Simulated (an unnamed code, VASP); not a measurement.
**VBiO4: VASP beside the unnamed code**

```
CELL_PARAMETERS angstrom
-2.57428 2.57428 5.86257
2.57428 -2.57428 5.86257
2.57428 2.57428 -5.86257
ATOMIC_POSITIONS crystal
Bi 0.87500 0.62500 0.25000
Bi 0.12500 0.37500 0.75000
V 0.37500 0.12500 0.25000
V 0.62500 0.87500 0.75000
O 0.70190 0.34090 0.63600
O 0.84090 0.70490 0.63900
O 0.20490 0.06590 0.86400
O 0.56590 0.20190 0.86100
O 0.29810 0.65910 0.36400
O 0.15910 0.29510 0.36100
O 0.79510 0.93410 0.13600
O 0.43410 0.79810 0.13900
```

Alike in both runs: task single point; functional PBE; k mesh 5 × 5 × 5; collinear spin; Hubbard terms V d U = 4.79 eV.

|  | VASP | unnamed code |
| --- | --- | --- |
| version | VASP 6.6.1 | unnamed code |
| potentials or method | VASP PAW PBE potentials, release 64 (Bi_d, V_sv, O) | PAW plane waves |
| plane-wave cutoff (eV) | 520 | 420 |
| occupations | fermi-dirac, width 0.1 eV | fermi-dirac |
| valence electrons in the cell | 104 | 104 |

VASP gave:

| Property | Result |
| --- | --- |
| pressure (GPa) | 6.0 |
| traceless stress, the component that is largest in VASP (GPa) | -0.97 |
| rms of the force components (eV/Å) | 0.477 |
| net moment per atom (μB) | 0.00 |

What did the unnamed code give for the same quantities?

Pressure (GPa): 3.1; traceless stress, the component that is largest in VASP (GPa): -0.45; rms of the force components (eV/Å): 0.190; net moment per atom (μB): 0.00.

The programs project onto different local orbitals, so the same U acts differently, and such runs can settle in different states. Atom by atom the forces differ by 0.287 eV/Å (rms over components). The unnamed code's warnings: seeded moment not kept.

Neither program's run includes spin-orbit coupling.

Cost of the runs:

|  | VASP | unnamed code |
| --- | --- | --- |
| wall time | not given | 159 s |
| run on | 4 cores (one MPI rank each) | 2 threads |
| processor | AMD EPYC 9R45 (Zen 5) | Intel Xeon 6975P-C (Granite Rapids) |
| launch command | `mpirun -np 4 vasp_std > vasp.out` | `dft run input.yaml --threads 2 --pin off --max-ram 5120MiB --backend cpu --events-out ev --progress --plain --runs-dir out` |

Each run was timed once on a host shared with other jobs, which can slow it. A time includes anything else that the run computed. The unnamed code was a development build. These times show the scale of the cost.
